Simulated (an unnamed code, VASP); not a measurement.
One calculation of LiF, two programs

```xyz
2
Lattice="0.0000 1.9538 1.9538 1.9538 0.0000 1.9538 1.9538 1.9538 0.0000" Properties=species:S:1:pos:R:3 pbc="T T T"
Li    0.0000    0.0000    0.0000
F     1.9538    1.9538    1.9538
```

Alike in both runs: functional LDA; k mesh 8 × 8 × 8; occupations gaussian, width 0.1 eV; no spin polarisation.

The unnamed code relaxed the structure, and its values are those at the end. VASP's run is a single point on that final structure, the one shown.

|  | VASP | unnamed code |
| --- | --- | --- |
| version | VASP 6.6.1 | unnamed code |
| potentials or method | VASP PAW LDA potentials, release 64 (Li_sv, F), cutoff 520 eV | scalar-relativistic, plane waves, PAW |
| valence electrons in the cell | 10 | 10 |

```csv
,VASP,unnamed code,unnamed code less VASP
gap on the k mesh at the Fermi level (eV),9.70,9.71,+0.007
least direct gap on the mesh (eV),9.70,9.71,+0.007
```

LDA's correlation is that of Perdew and Zunger in VASP and of Perdew and Wang (1992) in the unnamed code.

Noted on VASP's run: the cutoff is short for stress, so the pressure is rough.

Cost of the runs:

- unnamed code: 4 s of wall time on 2 threads of an Arm Neoverse V1, started by `dft run input.yaml --threads 2 --pin off --max-ram 5120MiB --backend cpu --events-out ev --progress --plain --runs-dir out`.

Each run was timed once on a shared host, so it is rough. The unnamed code's time covers its whole relaxation, of 7 steps. The unnamed code was a development build.
